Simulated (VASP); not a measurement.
A run of VASP 6.6.1:

Contents of POSCAR:

```
ZrO2
1.0
    3.6730491098      0.0000000000      0.0000000000
    0.0000000000      3.6730491098      0.0000000000
    0.0000000000      0.0000000000      5.3317030107
Zr O
2 4
Direct
    0.0000000000      0.0000000000      0.0000000000
    0.5000000000      0.5000000000      0.5000000000
    0.0000000000      0.5000000000      0.3148049338
    0.0000000000      0.5000000000      0.8148049338
    0.5000000000      0.0000000000      0.6851950662
    0.5000000000      0.0000000000      0.1851950662
```

Contents of INCAR.step1:

```
SYSTEM = ZrO2
PREC     = Accurate       ! precision mode
ENCUT    = 660            ! plane-wave cutoff, eV
ISMEAR   = 0              ! smearing method
SIGMA    = 0.01           ! smearing width, eV
LREAL    = .FALSE.        ! projectors in reciprocal space
LASPH    = .TRUE.         ! aspherical terms in the spheres
NELM     = 120            ! most SCF steps
NBANDS   = 33             ! bands
GGA      = PE             ! functional
ALGO     = Normal         ! electronic algorithm
EDIFF    = 1E-5           ! SCF threshold, eV
LWAVE    = .TRUE.         ! write WAVECAR
LCHARG   = .FALSE.        ! write CHGCAR
GGA_COMPAT= .FALSE.
```

Contents of INCAR.step2:

```
SYSTEM = ZrO2
PREC     = Accurate       ! precision mode
ENCUT    = 660            ! plane-wave cutoff, eV
EDIFF    = 1E-6           ! SCF threshold, eV
ISMEAR   = 0              ! smearing method
SIGMA    = 0.01           ! smearing width, eV
LREAL    = .FALSE.        ! projectors in reciprocal space
LASPH    = .TRUE.         ! aspherical terms in the spheres
NELM     = 120            ! most SCF steps
ALGO     = Normal         ! electronic algorithm
ISIF     = 2              ! what is computed and relaxed
LWAVE    = .FALSE.        ! write WAVECAR
LCHARG   = .TRUE.         ! write CHGCAR
METAGGA  = R2SCAN         ! meta-GGA
LMIXTAU  = .TRUE.       
LELF     = .TRUE.         ! ELF
LVHAR    = .TRUE.       
NBANDS   = 33             ! bands
ISTART   = 1            
GGA_COMPAT= .FALSE.
```

File KPOINTS:

```
Automatic mesh
0
G
  8 8 6
  0 0 0
```

Potentials or basis: VASP PAW PBE potentials, release 64 (Zr_sv, O).

Launch:

```console
$ cat potpaw_PBE.64/Zr_sv/POTCAR potpaw_PBE.64/O/POTCAR > POTCAR
$ cp INCAR.step1 INCAR
$ mpirun -np 1 vasp_std > vasp.out
$ cp INCAR.step2 INCAR
$ mpirun -np 1 vasp_std > vasp.out
```

Hardware: 1 thread of Oxide Virtual Turin-like Processor, on a shared host.

How long does it take, and how much memory?

Run time: 14 min on 1 thread of Oxide Virtual Turin-like Processor (shared host), peak memory 0.3 GiB. Counts: k points 60.
